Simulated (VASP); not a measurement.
# Cu3N (Pm-3m) in VASP: a series of runs

The runs below take Cu3N through relaxation of cell and atoms, with PBE.

Program: VASP 6.6.1. These are calculated values, not measurements. Logs are shortened: lines on timing, memory, paths and dates and some standing lists are left out, and cuts for length are marked.

### 1 The cell of the first run

Symmetry: Pm-3m, No. 221, cubic system. Conventional cell: a = 3.807 Å, b = 3.807 Å, c = 3.807 Å, α = 90.00°, β = 90.00°, γ = 90.00°. Within 2.5 Å of Cu (site symmetry 4/mmm) lie 2 N at 1.90 Å. N (site symmetry m-3m) has 6 Cu at 1.90 Å within 2.5 Å.

### 2 Relaxation of cell and atoms, PBE, target pressure 5 GPa, at which the enthalpy is minimised

File INCAR:

```
SYSTEM = Cu3N
  PREC = Accurate
  ENCUT = 600
  EDIFF = 1E-7
  ISMEAR = -1
  SIGMA = 0.05
  LREAL = .False.
  LASPH = .True.
  NELM = 120
  ALGO = Normal
  ISIF = 3
  LWAVE = .False.
  LCHARG = .False.
  GGA = PE
  IBRION = 2
  NSW = 60
  EDIFFG = -0.01
  PSTRESS = 50.0
  GGA_COMPAT = .False.
  NELMIN = 4
```

File KPOINTS:

```
Automatic mesh
0
Gamma
  5 5 5
  0 0 0
```

File POSCAR:

```
Cu3N
1.0
    3.8070000000      0.0000000000      0.0000000000
    0.0000000000      3.8070000000      0.0000000000
    0.0000000000      0.0000000000      3.8070000000
Cu N
3 1
Direct
    0.0000000000      0.0000000000      0.5000000000
    0.0000000000      0.5000000000      0.0000000000
    0.5000000000      0.0000000000      0.0000000000
    0.0000000000      0.0000000000      0.0000000000
```

Potentials or basis: VASP PAW PBE potentials, release 64 (Cu, N).

Started as:

```console
> cat potpaw_PBE.64/Cu/POTCAR potpaw_PBE.64/N/POTCAR > POTCAR
> mpirun -np 1 vasp_std > vasp.out
```

OUTCAR:

```text
SYSTEM = Cu3N
   PREC = Accurate
   ENCUT = 600
   EDIFF = 1E-7
   ISMEAR = -1
   LREAL = .False.
   LASPH = .True.
   NELM = 120
   ISIF = 3
   GGA = PE
   IBRION = 2
   NSW = 60
   EDIFFG = -0.01
   PSTRESS = 50.0
   NELMIN = 4

 ion  position               nearest neighbor table
   1  0.000  0.000  0.500-   4 1.90   4 1.90   2 2.69   2 2.69   3 2.69   3 2.69   2 2.69   2 2.69
                             3 2.69   3 2.69
   2  0.000  0.500  0.000-   4 1.90   4 1.90   1 2.69   1 2.69   1 2.69   3 2.69   3 2.69   1 2.69
                             3 2.69   3 2.69
   3  0.500  0.000  0.000-   4 1.90   4 1.90   1 2.69   1 2.69   2 2.69   1 2.69   2 2.69   2 2.69
                             1 2.69   2 2.69
   4  0.000  0.000  0.000-   1 1.90   2 1.90   3 1.90   1 1.90   2 1.90   3 1.90

  LATTYP: Found a simple cubic cell.
 ALAT       =     3.8070000000

  Lattice vectors:

 A1 = (   3.8070000000,   0.0000000000,   0.0000000000)
 A2 = (   0.0000000000,   3.8070000000,   0.0000000000)
 A3 = (   0.0000000000,   0.0000000000,   3.8070000000)

Analysis of symmetry for initial positions (statically):
=====================================================================
 Subroutine PRICEL returns:
 Original cell was already a primitive cell.

 Routine SETGRP: Setting up the symmetry group for a
 simple cubic supercell.

 Subroutine GETGRP returns: Found 48 space group operations
 (whereof 48 operations were pure point group operations)
 out of a pool of 48 trial point group operations.

The static configuration has the point symmetry O_h .

Analysis of symmetry for dynamics (positions and initial velocities):
=====================================================================
 Subroutine PRICEL returns:
 Original cell was already a primitive cell.

 Routine SETGRP: Setting up the symmetry group for a
 simple cubic supercell.

 Subroutine GETGRP returns: Found 48 space group operations
 (whereof 48 operations were pure point group operations)
 out of a pool of 48 trial point group operations.

The dynamic configuration has the point symmetry O_h .

 Subroutine INISYM returns: Found 48 space group operations
 (whereof 48 operations are pure point group operations),
 and found     1 'primitive' translations

----------------------------------------------------------------------------------------

                                     Primitive cell

  volume of cell :      55.1758

  direct lattice vectors                    reciprocal lattice vectors
     3.807000000  0.000000000  0.000000000     0.262674022  0.000000000  0.000000000
     0.000000000  3.807000000  0.000000000     0.000000000  0.262674022  0.000000000
     0.000000000  0.000000000  3.807000000     0.000000000  0.000000000  0.262674022

  length of vectors
     3.807000000  3.807000000  3.807000000     0.262674022  0.262674022  0.262674022

  position of ions in fractional coordinates (direct lattice)
     0.000000000  0.000000000  0.500000000
     0.000000000  0.500000000  0.000000000
     0.500000000  0.000000000  0.000000000
     0.000000000  0.000000000  0.000000000

  ion indices of the primitive-cell ions
   primitive index   ion index
                 1           1
                 2           2
                 3           3
                 4           4

----------------------------------------------------------------------------------------

 KPOINTS: Automatic mesh

Automatic generation of k-mesh.
 Grid dimensions read from file:
 generate k-points for:    5    5    5

 Generating k-lattice:

  Cartesian coordinates                     Fractional coordinates (reciprocal lattice)
     0.052534804  0.000000000  0.000000000     0.200000000  0.000000000  0.000000000
     0.000000000  0.052534804  0.000000000     0.000000000  0.200000000  0.000000000
     0.000000000  0.000000000  0.052534804     0.000000000  0.000000000  0.200000000

  Length of vectors
     0.052534804  0.052534804  0.052534804

  Shift w.r.t. Gamma in fractional coordinates (k-lattice)
     0.000000000  0.000000000  0.000000000

 Subroutine IBZKPT returns following result:
 ===========================================

 Found     10 irreducible k-points:

 Following reciprocal coordinates:
            Coordinates               Weight
  0.000000  0.000000  0.000000      1.000000
  0.200000  0.000000  0.000000      6.000000
  0.400000  0.000000  0.000000      6.000000
  0.200000  0.200000  0.000000     12.000000
  0.400000  0.200000  0.000000     24.000000
  0.400000  0.400000  0.000000     12.000000
  0.200000  0.200000  0.200000      8.000000
  0.400000  0.200000  0.200000     24.000000
  0.400000  0.400000  0.200000     24.000000
  0.400000  0.400000  0.400000      8.000000
   k-points           NKPTS =     10   k-points in BZ     NKDIM =     10   number of bands    NBANDS=     23
   number of dos      NEDOS =    301   number of ions     NIONS =      4
   total plane-waves  NPLWV =  27000
   dimension x,y,z NGX =    30 NGY =   30 NGZ =   30
   dimension x,y,z NGXF=    60 NGYF=   60 NGZF=   60
   ions per type =               3   1
   NGX,Y,Z   is equivalent  to a cutoff of  13.10, 13.10, 13.10 a.u.
   NGXF,Y,Z  is equivalent  to a cutoff of  26.20, 26.20, 26.20 a.u.
 SYSTEM =  Cu3N
   PREC   = accura    normal or accurate (medium, high low for compatibility)
   ISTART =      0    job   : 0-new  1-cont  2-samecut
   ICHARG =      2    charge: 1-file 2-atom 10-const
   ISPIN  =      1    spin polarized calculation?
   LNONCOLLINEAR =      F non collinear calculations
   LSORBIT =      F    spin-orbit coupling
   LASPH  =      T    aspherical Exc in radial PAW
   ENCUT  =  600.0 eV  44.10 Ry    6.64 a.u.   7.60  7.60  7.60*2*pi/ulx,y,z
   NELM   =    120;   NELMIN=  4; NELMDL= -5     # of ELM steps
   EDIFF  = 0.1E-06   stopping-criterion for ELM
   LREAL  =      F    real-space projection
   EDIFFG = -.1E-01   stopping-criterion for IOM
   NSW    =     60    number of steps for IOM
   IBRION =      2    ionic relax: 0-MD 1-quasi-New 2-CG
   NFREE  =      1    steps in history (QN), initial steepest desc. (CG)
   ISIF   =      3    stress and relaxation
   ISYM   =      2    0-nonsym 1-usesym 2-fastsym
   POTIM  = 0.5000    time-step for ionic-motion
   TEBEG  =    0.0;   TEEND  =   0.0 temperature during run
   PSTRESS=   50.0 pullay stress
   NELECT =      38.0000    total number of electrons
   NUPDOWN=      -1.0000    fix difference up-down
   EMIN   =  10.00;   EMAX   =-10.00  energy-range for DOS
   EFERMI =   0.00;   METHOD = LEGACY
   ISMEAR =    -1;   SIGMA  =   0.05  broadening in eV -4-tet -1-fermi 0-gaus
   EFERMI_NEDOS =   21; number of points for ismear=-14 and -15
   IALGO  =     38    algorithm
   IMIX   =      4    mixing-type and parameters
     AMIX     =   0.40;   BMIX     =  1.00
     AMIX_MAG =   1.60;   BMIX_MAG =  1.00
  volume/ion in A,a.u.               =      13.79        93.09
  Fermi-wavevector in a.u.,A,eV,Ry     =   1.445728  2.732029 28.437924  2.090128
  Thomas-Fermi vector in A             =   2.563877
   LORBIT       =      0    0 simple, 1 ext, 2 COOP (PROOUT), +10 PAW based schemes
   GGA     = PE    functional components
   LHFCALC =     F    Hartree Fock is set to
   AEXX    =    0.0000 exact exchange contribution
   IVDW    =     0    specifies the selected vdW correction
   LEPSILON=     F    determine dielectric tensor
   LRPA    =     F    only Hartree local field effects (RPA)
 conjugate gradient relaxation of ions
 non-spin polarized calculation
  energy-cutoff  :      600.00
  volume of cell :       55.18
 maximum number of plane-waves:      1861
   NGX = 15   NGY = 15   NGZ = 15

--------------------------------------- Ionic step        1  -------------------------------------------

 number of electron      37.9999955 magnetization

 Free energy of the ion-electron system (eV)
  ---------------------------------------------------
  ext. energy  EPLUGINS =         0.00000000
  ---------------------------------------------------
  free energy    TOTEN  =       -18.39888342 eV

  energy without entropy =      -18.39888324  energy(sigma->0) =      -18.39888333

------------------------ aborting loop because EDIFF is reached ----------------------------------------

  FORCE on cell =-STRESS in cart. coord.  units (eV):
  Direction    XX          YY          ZZ          XY          YZ          ZX
  --------------------------------------------------------------------------------------
  -------------------------------------------------------------------------------------
  Total        0.7801544      0.7801544      0.7801544     -0.0000000      0.0000000     -0.0000000
  in kB       22.6538758     22.6538758     22.6538758     -0.0000000      0.0000000     -0.0000000
  external PRESSURE =     -27.3461242 kB  Pullay stress =      50.0000000 kB

 VOLUME and BASIS-vectors are now :
 -----------------------------------------------------------------------------
  energy-cutoff  :      600.00
  volume of cell :       55.18
      direct lattice vectors                 reciprocal lattice vectors
     3.807000000  0.000000000  0.000000000     0.262674022  0.000000000  0.000000000
     0.000000000  3.807000000  0.000000000     0.000000000  0.262674022  0.000000000
     0.000000000  0.000000000  3.807000000     0.000000000  0.000000000  0.262674022
[... 50 lines left out ...]
  FREE ENERGIE OF THE ION-ELECTRON SYSTEM (eV)
  ---------------------------------------------------
  free  energy   TOTEN  =       -18.3464189724 eV

  energy  without entropy=      -18.3464187658  energy(sigma->0) =      -18.34641887

  enthalpy is  TOTEN    =       -16.6825270533 eV   P V=        1.6638919191

--------------------------------------- Ionic step        3  -------------------------------------------

 number of electron      38.0000005 magnetization

 Free energy of the ion-electron system (eV)
  ---------------------------------------------------
  ext. energy  EPLUGINS =         0.00000000
  ---------------------------------------------------
  free energy    TOTEN  =       -18.37341772 eV

  energy without entropy =      -18.37341753  energy(sigma->0) =      -18.37341762

 E-fermi :   5.5518     XC(G=0): -10.9305

 val. band max:        4.8153034239   @ k =   0.4000   0.4000   0.4000
 cond. band min:       6.2669716565   @ k =   0.0000   0.0000   0.0000
 fundamental gap:      1.4516682326
 Fermi energy:         5.5518359377

 k-point     1 :       0.0000    0.0000    0.0000
  band No.  band energies     occupation
      1     -11.8771      2.00000
      2      -0.2099      2.00000
      3       0.2762      2.00000
      4       0.2762      2.00000
      5       0.2762      2.00000
      6       1.1868      2.00000
[... 15 lines left out ...]
     22      10.5994      0.00000
     23      11.8520      0.00000
[... 254 lines left out ...]
 POSITION                                       TOTAL-FORCE (eV/Angst)
 -----------------------------------------------------------------------------------
      0.00000      0.00000      1.89040         0.000000     -0.000000      0.000000
     -0.00000      1.89040     -0.00000        -0.000000      0.000000      0.000000
      1.89040     -0.00000     -0.00000         0.000000     -0.000000      0.000000
      0.00000      0.00000      0.00000         0.000000     -0.000000      0.000000
 -----------------------------------------------------------------------------------
    total drift:                                0.000000      0.000000      0.000000

  FREE ENERGIE OF THE ION-ELECTRON SYSTEM (eV)
  ---------------------------------------------------
  free  energy   TOTEN  =       -18.3734177179 eV

  energy  without entropy=      -18.3734175301  energy(sigma->0) =      -18.37341762

  enthalpy is  TOTEN    =       -16.6868131704 eV   P V=        1.6866045475

 reached required accuracy - stopping structural energy minimisation
```

Wall time 93 s (1 thread of Intel Xeon 8259CL, shared host); peak memory 0.17 GiB.

Results:

- Free energy: -18.3734 eV
- Relaxed volume: 13.51 Å³/atom
- Relaxed cell: a = 3.781 Å, b = 3.781 Å, c = 3.781 Å, α = 90.00°, β = 90.00°, γ = 90.00°
- Space group after relaxing (to 0.1 Å): Pm-3m (No. 221)
- Energy change on relaxing (the run minimises the enthalpy): +6.4 meV/atom
- Ionic steps: 3
- Pressure after relaxing: 5.0 GPa
- Band gap on the k mesh: 1.45 eV (least direct gap 1.78 eV)

The path:
| step | energy change (eV) | largest force (eV/Å) | pressure (GPa) | volume (Å³) |
| --- | --- | --- | --- | --- |
| 1 | 0.0000 | 0.0000 | 2.27 | 55.18 |
| 2 | 0.0525 | 0.0000 | 6.91 | 53.32 |
| 3 | 0.0255 | 0.0000 | 5.00 | 54.04 |

Final structure:
```
Cu N
1.0
     3.78081    0.00000    0.00000
     0.00000    3.78081    0.00000
     0.00000    0.00000    3.78081
Cu N
3 1
Direct
  0.00000 0.00000 0.50000
  0.00000 0.50000 0.00000
  0.50000 0.00000 0.00000
  0.00000 0.00000 0.00000
```

Levels at points of the mesh, in eV from the valence-band top:
```
           k point  band 16  band 17  band 18  band 19  band 20  band 21  band 22  band 23
(0.00, 0.00, 0.00)    -1.51    -1.51    -1.51    -1.46     1.45     5.78     5.78     7.04
```

Caveat: the cell is relaxed towards a set pressure, so the run minimises the enthalpy, not the energy; an odd mesh through Γ misses points on the zone boundary, where band edges can lie.

### 3 Relaxation of cell and atoms, PBE, target pressure 10 GPa, at which the enthalpy is minimised

File INCAR:

```
SYSTEM = Cu3N
PREC     = Accurate       ! precision mode
ENCUT    = 600            ! plane-wave cutoff, eV
EDIFF    = 1E-7           ! SCF threshold, eV
ISMEAR   = -1             ! smearing method
SIGMA    = 0.05           ! smearing width, eV
LREAL    = .FALSE.        ! projectors in reciprocal space
LASPH    = .TRUE.         ! aspherical terms in the spheres
NELM     = 120            ! most SCF steps
ALGO     = Normal         ! electronic algorithm
ISIF     = 3              ! what is computed and relaxed
LWAVE    = .FALSE.        ! write WAVECAR
LCHARG   = .FALSE.        ! write CHGCAR
GGA      = PE             ! functional
IBRION   = 2              ! ionic algorithm
NSW      = 60             ! ionic steps
EDIFFG   = -0.01          ! ionic threshold
PSTRESS  = 100.0        
GGA_COMPAT= .FALSE.      
NELMIN   = 4
```

File KPOINTS:

```
Automatic mesh
0
G
  5 5 5
  0 0 0
```

POSCAR is that of step 2.

Potentials or basis: VASP PAW PBE potentials, release 64 (Cu, N).

Started as:

```console
> cat potpaw_PBE.64/Cu/POTCAR potpaw_PBE.64/N/POTCAR > POTCAR
> mpirun -np 1 vasp_std > vasp.out
```

Run time: 1.7 min. Hardware: 1 thread of Intel Xeon 8259CL, shared host; peak memory 0.17 GiB.

The run converged. Its results:

```
Free energy                                                : -18.2916 eV
Relaxed volume                                             : 13.07 Å³/atom
Relaxed cell                                               : a = 3.739 Å, b = 3.739 Å, c = 3.739 Å, α = 90.00°, β = 90.00°, γ = 90.00°
Space group after relaxing (to 0.1 Å)                      : Pm-3m (No. 221)
Energy change on relaxing (the run minimises the enthalpy) : +26.8 meV/atom
Ionic steps                                                : 3
Pressure after relaxing                                    : 9.9 GPa
Band gap on the k mesh                                     : 1.42 eV (least direct gap 1.75 eV)
```

Step by step:
| step | energy change (eV) | largest force (eV/Å) | pressure (GPa) | volume (Å³) |
| --- | --- | --- | --- | --- |
| 1 | 0.0000 | 0.0000 | 2.27 | 55.18 |
| 2 | 0.2988 | 0.0000 | 17.69 | 50.03 |
| 3 | 0.1073 | 0.0000 | 9.94 | 52.27 |

Final structure:
```yaml
crystal:
  lattice:
    - [3.73902, 0.00000, 0.00000]
    - [0.00000, 3.73902, 0.00000]
    - [0.00000, 0.00000, 3.73902]
  atoms:
    - { symbol: Cu, position: [0.00000, 0.00000, 0.50000] }
    - { symbol: Cu, position: [0.00000, 0.50000, 0.00000] }
    - { symbol: Cu, position: [0.50000, 0.00000, 0.00000] }
    - { symbol: N, position: [0.00000, 0.00000, 0.00000] }
```

Levels at points of the mesh, in eV from the valence-band top:
```csv
k point,band 15,band 16,band 17,band 18,band 19,band 20,band 21,band 22,band 23
"(0.00, 0.00, 0.00)",-2.14,-1.57,-1.57,-1.57,-1.52,1.58,5.95,5.95,7.12
```

Caveat: the cell is relaxed towards a set pressure, so the run minimises the enthalpy, not the energy; an odd mesh through Γ misses points on the zone boundary, where band edges can lie.
